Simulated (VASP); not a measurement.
Wanted: the native input for a VASP 6.6.1 run.

| Item | Value |
| --- | --- |
| Task | single point |
| Functional | LDA |
| Potentials or basis | VASP PAW LDA potentials, release 64 (S, Cd, Se) |
| Cutoff | 500 eV |
| k mesh | 4 × 4 × 2 |
| Occupations | gaussian, width 0.01 eV |
| Spin | no spin polarisation |
| Dipole correction | no |
| Further INCAR settings | ALGO = Normal; EDIFF = 1e-06; NBANDS = 26 |

The structure of Cd2SeS lies in POSCAR:

```
Cd2SeS
1.0
    4.2477476704      0.0000000000      0.0000000000
    0.0000000000      4.2477476704      0.0000000000
    0.0000000000      0.0000000000      6.0010680105
S Cd Se
1 2 1
Direct
    0.0000000000      0.0000000000      0.0000000000
    0.0000000000      0.5000000000      0.7619663855
    0.5000000000      0.0000000000      0.2380336145
    0.5000000000      0.5000000000      0.5000000000
```

The input as run:

INCAR

```
SYSTEM = Cd2SeS
PREC = Accurate
ENCUT = 500
EDIFF = 1E-6
ISMEAR = 0
SIGMA = 0.01
LREAL = .FALSE.
LASPH = .TRUE.
NELM = 120
ALGO = Normal
ISIF = 2
LWAVE = .FALSE.
LCHARG = .TRUE.
GGA = CA
LELF = .TRUE.
LVHAR = .TRUE.
NBANDS = 26
GGA_COMPAT = .FALSE.
```

KPOINTS

```
regular mesh
0
G
  4 4 2
  0 0 0
```

Potentials or basis: VASP PAW LDA potentials, release 64 (S, Cd, Se).

Launch:

```console
$ cat potpaw_LDA.64/S/POTCAR potpaw_LDA.64/Cd/POTCAR potpaw_LDA.64/Se/POTCAR > POTCAR
$ mpirun -np 1 vasp_std > vasp.out
```

Results of the run:

| Quantity | Value |
| --- | --- |
| Pressure | -3.0 GPa |
| Largest force | 0.007 eV/Å |
| Band gap on the k mesh | 0.51 eV |

Caveat: the k points lie up to 0.52 Å⁻¹ apart; semilocal functionals underestimate gaps, and a narrow one can read as zero.

It took 24 s on 1 thread of Intel Xeon 8481C, with other jobs on the host, peak memory 0.19 GiB.
